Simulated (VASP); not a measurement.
Write the native input for VASP 6.6.1 that does the following.

| Property | Result |
| --- | --- |
| Task | relaxation of cell and atoms |
| Functional | PBE |
| Potentials or basis | VASP PAW PBE potentials, release 64 (B, N) |
| Cutoff | 600 eV |
| k mesh | 11 × 11 × 6 |
| Occupations | gaussian, width 0.01 eV |
| Spin | no spin polarisation |
| Target pressure | 20 GPa |
| Dipole correction | no |
| Further INCAR settings | ALGO = Normal; EDIFF = 1e-07; IBRION = 2; EDIFFG = -0.03; NSW = 80; ISIF = 3 |

The structure of BN lies in POSCAR:

```
BN
1.0
    2.3800000000      0.0000000000      0.0000000000
   -1.1900000000      2.0611404610      0.0000000000
    0.0000000000      0.0000000000      3.8080000000
B N
2 2
Direct
    0.0000000000      0.0000000000      0.0000000000
    0.0000000000      0.0000000000      0.5000000000
    0.3333333333      0.6666666667      0.2500000000
    0.6666666667      0.3333333333      0.7500000000
```

These files were run (other wordings do the same):

INCAR

```
SYSTEM = BN
PREC = Accurate
ENCUT = 600
EDIFF = 1E-7
ISMEAR = 0
SIGMA = 0.01
LREAL = .False.
LASPH = .True.
NELM = 120
ALGO = Normal
ISIF = 3
LWAVE = .False.
LCHARG = .False.
GGA = PE
IBRION = 2
NSW = 80
EDIFFG = -0.03
PSTRESS = 200.0
GGA_COMPAT = .False.
NELMIN = 4
```

KPOINTS

```
Automatic mesh
0
Gamma
  11 11 6
  0 0 0
```

Potentials or basis: VASP PAW PBE potentials, release 64 (B, N).

Run with:

```console
$ cat potpaw_PBE.64/B/POTCAR potpaw_PBE.64/N/POTCAR > POTCAR
$ mpirun -np 1 vasp_std > vasp.out
```

It gave:

The relaxed volume is 5.19 Å³/atom and the relaxed cell is a = 2.459 Å, b = 2.459 Å, c = 3.962 Å, α = 90.00°, β = 90.00°, γ = 120.00°. The space group after relaxing (to 0.1 Å) is P6_3/mmc (No. 194). The energy change on relaxing (the run minimises the enthalpy) is -148.1 meV/atom. The ionic steps are 8 and the pressure after relaxing is 19.4 GPa. The band gap on the k mesh is 1.89 eV (least direct gap 5.62 eV).

Caveat: the cell is relaxed towards a set pressure, so the run minimises the enthalpy, not the energy.

It took 80 s on 1 thread of Intel(R) Xeon(R) Processor (Emerald Rapids) (shared host), peak memory 0.14 GiB.
